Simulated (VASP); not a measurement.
A run of VASP 6.6.1 is set up as follows.

INCAR

```
PREC = Accurate
ENCUT = 520
EDIFF = 1E-6
ISMEAR = 0
SIGMA = 0.15
LREAL = False
LASPH = True
NELM = 80
ALGO = Fast
ISIF = 2
LWAVE = False
LCHARG = True
GGA = PE
LELF = True
LVHAR = True
NBANDS = 20
```

File KPOINTS:

```
Automatic mesh
0
Gamma
  22 16 16
```

The input POSCAR:

```
AlCo
1.0
   -2.8519023960      0.0000000000      0.0000000000
    0.0000000000      2.8519023960      2.8519023960
    0.0000000000      2.8519023960     -2.8519023960
Al Co
2 2
Direct
    0.0000000000     -0.0350643136      0.0350643136
    0.0000000000      0.4649356864      0.5350643136
    0.5000000000      0.5160535865     -0.0160535865
    0.5000000000      0.0160535865      0.4839464135
```

Potentials or basis: VASP PAW PBE potentials, release 64 (Al, Co).

Command:

```console
$ cat potpaw_PBE.64/Al/POTCAR potpaw_PBE.64/Co/POTCAR > POTCAR
$ mpirun -np 1 vasp_std > vasp.out
```

Q: Estimate the band gap on the k mesh.

A: Zero (bands 12 and 13 overlap by 0.99 eV).

Q: Estimate the pressure.

A: 6.1 GPa.

Forces on the atoms (eV/Å):
```
Al   0.000  0.000  2.105
Al   0.000  0.000  2.105
Co   0.000  0.000 -2.105
Co   0.000  0.000 -2.105
```

Caveat: the cell differs from its parent crystal (atoms displaced along a vibrational mode); the stress differs along the axes, from 3 to 8 GPa; the run has no spin polarisation; forces of over 1 eV/Å act on the atoms, so gaps and moduli don't describe the material at rest. Spin polarisation is off, so any magnetic state and its effect on volume and gap are missing.

Time and hardware: the PBE single point behind this (4 atoms in its input) took 15 min (wall time) on one MPI rank of virtual AMD Turin. The host was shared with other jobs, which can slow a run.
